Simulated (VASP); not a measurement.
# Sb (Im-3m) in VASP: a series of runs

Runs on Sb. Level: PBE. Tasks: single point.

All numbers are computed with VASP 6.6.1; they aren't measurements. Logs are shortened: lines on timing, memory, paths and dates and some standing lists are left out, and cuts for length are marked.

**1. The cell of the first run**

It takes space group Im-3m (No. 229, cubic). Conventional cell: a = 3.811 Å, b = 3.811 Å, c = 3.811 Å, α = 90.00°, β = 90.00°, γ = 90.00°. Within 4.3 Å of Sb (site symmetry m-3m) lie 14 Sb at 3.30 to 3.81 Å.

This isn't the form of Sb at room conditions, which is rhombohedral.

**2. Single point, PBE**

File INCAR:

```
SYSTEM = Sb
PREC     = Accurate       ! precision mode
ENCUT    = 500            ! plane-wave cutoff, eV
EDIFF    = 1E-6           ! SCF threshold, eV
ISMEAR   = 0              ! smearing method
SIGMA    = 0.05           ! smearing width, eV
LREAL    = .FALSE.        ! projectors in reciprocal space
LASPH    = .TRUE.         ! aspherical terms in the spheres
NELM     = 120            ! most SCF steps
ALGO     = Normal         ! electronic algorithm
ISIF     = 2              ! what is computed and relaxed
LWAVE    = .FALSE.        ! write WAVECAR
LCHARG   = .FALSE.        ! write CHGCAR
GGA      = PE             ! functional
NBANDS   = 8              ! bands
GGA_COMPAT= .FALSE.
```

File KPOINTS:

```
regular mesh
0
G
  16 16 16
  0 0 0
```

File POSCAR:

```
Sb
1.0
    1.9056813457      1.9056813457      1.9056813457
   -1.9056813457      1.9056813457      1.9056813457
   -1.9056813457     -1.9056813457      1.9056813457
Sb
1
Direct
    0.0000000000      0.0000000000      0.0000000000
```

Potentials or basis: VASP PAW PBE potentials, release 64 (Sb).

The run is started by

```console
cat potpaw_PBE.64/Sb/POTCAR > POTCAR
mpirun -np 1 vasp_std > vasp.out
```

OUTCAR:

```text
SYSTEM = Sb
   PREC = Accurate
   ENCUT = 500
   EDIFF = 1E-6
   ISMEAR = 0
   LREAL = .FALSE.
   LASPH = .TRUE.
   NELM = 120
   ISIF = 2
   GGA = PE

 ion  position               nearest neighbor table
   1  0.000  0.000  0.000-

  LATTYP: Found a body centered cubic cell.
 ALAT       =     3.8113626914

  Lattice vectors:

 A1 = (   1.9056813457,  -1.9056813457,  -1.9056813457)
 A2 = (   1.9056813457,   1.9056813457,   1.9056813457)
 A3 = (  -1.9056813457,  -1.9056813457,   1.9056813457)

Analysis of symmetry for initial positions (statically):
=====================================================================
 Subroutine PRICEL returns:
 Original cell was already a primitive cell.

 Routine SETGRP: Setting up the symmetry group for a
 body centered cubic supercell.

 Subroutine GETGRP returns: Found 48 space group operations
 (whereof 48 operations were pure point group operations)
 out of a pool of 48 trial point group operations.

The static configuration has the point symmetry O_h .

Analysis of symmetry for dynamics (positions and initial velocities):
=====================================================================
 Subroutine PRICEL returns:
 Original cell was already a primitive cell.

 Routine SETGRP: Setting up the symmetry group for a
 body centered cubic supercell.

 Subroutine GETGRP returns: Found 48 space group operations
 (whereof 48 operations were pure point group operations)
 out of a pool of 48 trial point group operations.

The dynamic configuration has the point symmetry O_h .

 Subroutine INISYM returns: Found 48 space group operations
 (whereof 48 operations are pure point group operations),
 and found     1 'primitive' translations

----------------------------------------------------------------------------------------

                                     Primitive cell

  volume of cell :      27.6829

  direct lattice vectors                    reciprocal lattice vectors
     1.905681346  1.905681346  1.905681346     0.262373351  0.000000000  0.262373351
    -1.905681346  1.905681346  1.905681346    -0.262373351  0.262373351  0.000000000
    -1.905681346 -1.905681346  1.905681346     0.000000000 -0.262373351  0.262373351

  length of vectors
     3.300736914  3.300736914  3.300736914     0.371051951  0.371051951  0.371051951

  position of ions in fractional coordinates (direct lattice)
     0.000000000  0.000000000  0.000000000

  ion indices of the primitive-cell ions
   primitive index   ion index
                 1           1

----------------------------------------------------------------------------------------

 KPOINTS: regular mesh

Automatic generation of k-mesh.
 Grid dimensions read from file:
 generate k-points for:   16   16   16

 Generating k-lattice:

  Cartesian coordinates                     Fractional coordinates (reciprocal lattice)
     0.016398334  0.000000000  0.016398334     0.062500000  0.000000000  0.000000000
    -0.016398334  0.016398334  0.000000000     0.000000000  0.062500000  0.000000000
     0.000000000 -0.016398334  0.016398334     0.000000000  0.000000000  0.062500000

  Length of vectors
     0.023190747  0.023190747  0.023190747

  Shift w.r.t. Gamma in fractional coordinates (k-lattice)
     0.000000000  0.000000000  0.000000000

 Subroutine IBZKPT returns following result:
 ===========================================

 Found    145 irreducible k-points:

 Following reciprocal coordinates:
            Coordinates               Weight
  0.000000  0.000000  0.000000      1.000000
  0.062500  0.000000  0.000000     12.000000
  0.125000  0.000000  0.000000     12.000000
  0.187500  0.000000  0.000000     12.000000
  0.250000  0.000000  0.000000     12.000000
  0.312500  0.000000  0.000000     12.000000
[... 16 lines left out ...]
  0.375000  0.187500  0.000000     24.000000
  0.437500  0.187500  0.000000     48.000000
 [... further k-points ...]
   k-points           NKPTS =    145   k-points in BZ     NKDIM =    145   number of bands    NBANDS=      8
   number of dos      NEDOS =    301   number of ions     NIONS =      1
   total plane-waves  NPLWV =  13824
   dimension x,y,z NGX =    24 NGY =   24 NGZ =   24
   dimension x,y,z NGXF=    48 NGYF=   48 NGZF=   48
   ions per type =               1
   NGX,Y,Z   is equivalent  to a cutoff of  12.09, 12.09, 12.09 a.u.
   NGXF,Y,Z  is equivalent  to a cutoff of  24.18, 24.18, 24.18 a.u.
 SYSTEM =  Sb
   PREC   = accura    normal or accurate (medium, high low for compatibility)
   ISTART =      0    job   : 0-new  1-cont  2-samecut
   ICHARG =      2    charge: 1-file 2-atom 10-const
   ISPIN  =      1    spin polarized calculation?
   LNONCOLLINEAR =      F non collinear calculations
   LSORBIT =      F    spin-orbit coupling
   LASPH  =      T    aspherical Exc in radial PAW
   ENCUT  =  500.0 eV  36.75 Ry    6.06 a.u.   6.02  6.02  6.02*2*pi/ulx,y,z
   NELM   =    120;   NELMIN=  2; NELMDL= -5     # of ELM steps
   EDIFF  = 0.1E-05   stopping-criterion for ELM
   LREAL  =      F    real-space projection
   EDIFFG = 0.1E-04   stopping-criterion for IOM
   NSW    =      0    number of steps for IOM
   IBRION =     -1    ionic relax: 0-MD 1-quasi-New 2-CG
   NFREE  =      0    steps in history (QN), initial steepest desc. (CG)
   ISIF   =      2    stress and relaxation
   ISYM   =      2    0-nonsym 1-usesym 2-fastsym
   POTIM  = 0.5000    time-step for ionic-motion
   TEBEG  =    0.0;   TEEND  =   0.0 temperature during run
   PSTRESS=    0.0 pullay stress
   NELECT =       5.0000    total number of electrons
   NUPDOWN=      -1.0000    fix difference up-down
   EMIN   =  10.00;   EMAX   =-10.00  energy-range for DOS
   EFERMI =   0.00;   METHOD = LEGACY
   ISMEAR =     0;   SIGMA  =   0.05  broadening in eV -4-tet -1-fermi 0-gaus
   EFERMI_NEDOS =   21; number of points for ismear=-14 and -15
   IALGO  =     38    algorithm
   IMIX   =      4    mixing-type and parameters
     AMIX     =   0.40;   BMIX     =  1.00
     AMIX_MAG =   1.60;   BMIX_MAG =  1.00
  volume/ion in A,a.u.               =      27.68       186.81
  Fermi-wavevector in a.u.,A,eV,Ry     =   0.925397  1.748746 11.651469  0.856359
  Thomas-Fermi vector in A             =   2.051246
   LORBIT       =      0    0 simple, 1 ext, 2 COOP (PROOUT), +10 PAW based schemes
   GGA     = PE    functional components
   LHFCALC =     F    Hartree Fock is set to
   AEXX    =    0.0000 exact exchange contribution
   IVDW    =     0    specifies the selected vdW correction
   LEPSILON=     F    determine dielectric tensor
   LRPA    =     F    only Hartree local field effects (RPA)
 non-spin polarized calculation
 Gauss-broadening in eV      SIGMA  =   0.05
  energy-cutoff  :      500.00
  volume of cell :       27.68
 maximum number of plane-waves:       718
   NGX = 13   NGY = 13   NGZ = 13

 number of electron       5.0000001 magnetization

 Free energy of the ion-electron system (eV)
  ---------------------------------------------------
  ext. energy  EPLUGINS =         0.00000000
  ---------------------------------------------------
  free energy    TOTEN  =        -3.90564830 eV

  energy without entropy =       -3.90452478  energy(sigma->0) =       -3.90508654

 E-fermi :   8.0259     XC(G=0): -10.1081

 val. band max:        7.9857963379   @ k =   0.1250   0.3125   0.0625
 cond. band min:       8.0349800570   @ k =   0.1875  -0.3750   0.1250
 fundamental gap:      0.0491837191
 Fermi energy:         8.0258706428

 k-point     1 :       0.0000    0.0000    0.0000
  band No.  band energies     occupation
      1      -4.5359      2.00000
      2      13.3670      0.00000
      3      13.3670      0.00000
      4      13.3670      0.00000
      5      18.5332      0.00000
      6      18.5332      0.00000
      7      18.5332      0.00000
      8      19.8618      0.00000

 k-point     2 :       0.0625    0.0000    0.0000
  band No.  band energies     occupation
      1      -4.4563      2.00000
      2      12.7319      0.00000
      3      13.1063      0.00000
      4      13.3030      0.00000
      5      18.0174      0.00000
      6      18.0451      0.00000
      7      18.8865      0.00000
      8      19.4251      0.00000

 k-point     3 :       0.1250    0.0000    0.0000
  band No.  band energies     occupation
      1      -4.2181      2.00000
      2      11.2602      0.00000
      3      12.4908      0.00000
      4      13.1179      0.00000
      5      17.0909      0.00000
      6      17.2538      0.00000
      7      19.0861      0.00000
      8      19.5866      0.00000

 k-point     4 :       0.1875    0.0000    0.0000
  band No.  band energies     occupation
      1      -3.8240      2.00000
      2       9.4969      0.00000
      3      11.7691      0.00000
      4      12.8391      0.00000
      5      16.2465      0.00000
      6      16.5680      0.00000
      7      19.0494      0.00000
      8      19.8824      0.00000

 k-point     5 :       0.2500    0.0000    0.0000
  band No.  band energies     occupation
      1      -3.2797      2.00000
      2       7.6995      2.00000
      3      11.0844      0.00000
      4      12.5165      0.00000
      5      15.5711      0.00000
      6      15.9988      0.00000
      7      19.2976      0.00000
      8      20.2944      0.00000
[... 177 lines left out ...]
 k-point    22 :      -0.4375    0.1250    0.0000
  band No.  band energies     occupation
      1      -0.4956      2.00000
      2       2.9343      2.00000
      3       8.2788      0.00000
      4      10.9133      0.00000
      5      15.1908      0.00000
      6      17.0918      0.00000
      7      20.5401      0.00000
      8      21.3539      0.00000

 k-point    23 :       0.3750    0.1875    0.0000
  band No.  band energies     occupation
      1      -2.4482      2.00000
      2       6.5375      2.00000
      3       8.6736      0.00000
      4      11.3816      0.00000
      5      16.1987      0.00000
      6      17.1545      0.00000
      7      19.7837      0.00000
      8      20.7980      0.00000

 k-point    24 :       0.4375    0.1875    0.0000
  band No.  band energies     occupation
      1      -1.7349      2.00000
      2       5.3592      2.00000
      3       7.7818      2.00000
      4      11.0347      0.00000
      5      16.0770      0.00000
      6      17.4847      0.00000
      7      19.8876      0.00000
      8      21.8117      0.00000

 [... further k-points ...]

------------------------ aborting loop because EDIFF is reached ----------------------------------------

  FORCE on cell =-STRESS in cart. coord.  units (eV):
  Direction    XX          YY          ZZ          XY          YZ          ZX
  --------------------------------------------------------------------------------------
  -------------------------------------------------------------------------------------
  Total       -0.1609916     -0.1609916     -0.1609916      0.0000000     -0.0000000      0.0000000
  in kB       -9.3175758     -9.3175758     -9.3175758      0.0000000     -0.0000000      0.0000000
  external PRESSURE =      -9.3175758 kB  Pullay stress =       0.0000000 kB

 VOLUME and BASIS-vectors are now :
 -----------------------------------------------------------------------------
  energy-cutoff  :      500.00
  volume of cell :       27.68
      direct lattice vectors                 reciprocal lattice vectors
     1.905681346  1.905681346  1.905681346     0.262373351  0.000000000  0.262373351
    -1.905681346  1.905681346  1.905681346    -0.262373351  0.262373351  0.000000000
    -1.905681346 -1.905681346  1.905681346     0.000000000 -0.262373351  0.262373351

 POSITION                                       TOTAL-FORCE (eV/Angst)
 -----------------------------------------------------------------------------------
      0.00000      0.00000      0.00000         0.000000      0.000000     -0.000000
 -----------------------------------------------------------------------------------
    total drift:                               -0.000000     -0.000000     -0.000000

  FREE ENERGIE OF THE ION-ELECTRON SYSTEM (eV)
  ---------------------------------------------------
  free  energy   TOTEN  =        -3.9056482966 eV

  energy  without entropy=       -3.9045247811  energy(sigma->0) =       -3.90508654
```

Run time: 17 s. Hardware: 1 thread of Intel Xeon 8481C, shared host; peak memory 0.15 GiB.

Results:

| Property | Result |
| --- | --- |
| Free energy | -3.9056 eV |
| Pressure | -0.9 GPa |
| Band gap on the k mesh | zero (an odd number of electrons rules out a gap without spin polarisation) |

Caveat: spin-orbit coupling is left out, which moves the levels of the heavy elements; an odd number of electrons without spin polarisation forces a metal; a magnetic or distorted state may lie lower.

**3. Single point, PBE**

This run uses another cell than the first one, of 27.27 Å³/atom.

File INCAR:

```
PREC = Accurate ; ENCUT = 500
EDIFF = 1E-6 ; ISMEAR = 0
SIGMA = 0.05 ; LREAL = False
LASPH = True ; NELM = 120
ALGO = Normal ; ISIF = 2
LWAVE = False ; LCHARG = False
GGA = PE ; NBANDS = 8
GGA_COMPAT = False
```

File KPOINTS:

```
regular mesh
0
Gamma
  16 16 16
```

File POSCAR:

```
Sb
1.0
    1.8962471251      1.8962471251      1.8962471251
   -1.8962471251      1.8962471251      1.8962471251
   -1.8962471251     -1.8962471251      1.8962471251
Sb
1
Direct
    0.0000000000      0.0000000000      0.0000000000
```

Potentials or basis: VASP PAW PBE potentials, release 64 (Sb).

The run is started by

```console
cat potpaw_PBE.64/Sb/POTCAR > POTCAR
mpirun -np 1 vasp_std > vasp.out
```

Run time: 27 s. Hardware: 1 thread of Intel Xeon 8481C, shared host; peak memory 0.15 GiB.

Results (log left out):

- Free energy: -3.9070 eV
- Pressure: -0.1 GPa
- Band gap on the k mesh: zero (an odd number of electrons rules out a gap without spin polarisation)

Levels at points of the mesh, in eV from the Fermi level:
| k point | band 1 | band 2 | band 3 | band 4 | band 5 | band 6 |
| --- | --- | --- | --- | --- | --- | --- |
| (0.00, 0.00, 0.00) | -12.68 | 5.45 | 5.45 | 5.45 | 10.56 | 10.56 |
| (0.50, 0.00, 0.00) | -8.72 | -5.44 | 1.73 | 3.76 | 6.44 | 6.97 |
| (0.50, 0.50, 0.50) | -5.58 | -1.90 | -1.90 | -1.90 | 3.07 | 3.07 |

Caveat: spin-orbit coupling is left out, which moves the levels of the heavy elements; an odd number of electrons without spin polarisation forces a metal; a magnetic or distorted state may lie lower.

The gap in the log of VASP goes by the Fermi energy; the results here count the filled bands.